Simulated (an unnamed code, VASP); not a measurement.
**MgO in VASP and in the unnamed code**

Contents of POSCAR:

```
MgO
1.0
    0.0000000000      2.1953264755      2.0197003575
    2.1953264755      0.0000000000      2.0197003575
    2.1953264755      2.1953264755      0.0000000000
Mg O
1 1
Direct
    0.0000000000      0.0000000000      0.0000000000
    0.5000000000      0.5000000000      0.5000000000
```

INCAR.step1

```
ALGO = Normal
EDIFF = 1E-5
ENCUT = 920
GGA = PE
GGA_COMPAT = F
ISMEAR = 0
LASPH = T
LCHARG = F
LREAL = F
LWAVE = T
NBANDS = 15
NELM = 120
PREC = Accurate
SIGMA = 0.05
```

File INCAR.step2:

```
ALGO = Normal
EDIFF = 1E-6
ENCUT = 920
GGA_COMPAT = F
ISIF = 2
ISMEAR = 0
ISTART = 1
LASPH = T
LCHARG = T
LELF = T
LMIXTAU = T
LREAL = F
LVHAR = T
LWAVE = F
METAGGA = R2SCAN
NBANDS = 15
NELM = 120
PREC = Accurate
SIGMA = 0.05
```

The input KPOINTS:

```
k-points
0
Gamma
  10 10 10
```

Input for the unnamed code:

```yaml
crystal:
  lattice:
    - [0.0, 2.1953264755, 2.0197003575]
    - [2.1953264755, 0.0, 2.0197003575]
    - [2.1953264755, 2.1953264755, 0.0]
  atoms:
    - { symbol: Mg, position: [0.0, 0.0, 0.0] }
    - { symbol: O, position: [0.5, 0.5, 0.5] }
basis:
  ecutwfc: 500
kpoints:
  mp_grid: { grid: [10, 10, 10] }
hamiltonian:
  xc: r2scan
scf:
  occupations: { method: gaussian, width: 0.05 }
output:
  forces: true
  stress: true
  eigenvalues: true
```

Alike in both runs: task single point; functional r2SCAN; k mesh 10 × 10 × 10; occupations gaussian, width 0.05 eV; no spin polarisation.

|  | VASP | unnamed code |
| --- | --- | --- |
| version | VASP 6.6.1 | unnamed code |
| potentials or method | VASP PAW PBE potentials, release 64 (Mg_sv, O) | scalar-relativistic, plane waves, PAW |
| plane-wave cutoff (eV) | 920 | 500 |
| valence electrons in the cell | 16 | 16 |

```csv
,VASP,unnamed code,unnamed code less VASP
gap on the k mesh at the Fermi level (eV),5.13,5.12,-0.017
least direct gap on the mesh (eV),5.13,5.12,-0.017
pressure (GPa),-4.3,-4.9,-0.54
"traceless stress, the component that is largest in VASP (GPa)",11.35,10.98,-0.371
```

VASP's potentials were made for PBE, not for r2SCAN. The functional is the same, so the differences come from potentials, cutoffs and numerics.

Cost of the runs:

- unnamed code: 6.5 s of wall time on 1 thread of an Intel Xeon at 2.5 GHz (Skylake/Cascade Lake), started by `dft run input.yaml --threads 1 --pin off --max-ram 2560MiB --backend cpu --events-out ev --progress --plain --runs-dir out`.

Each run was timed once on a host shared with other jobs, which can slow it. A run may also have computed things that aren't shown. The unnamed code was a development build.
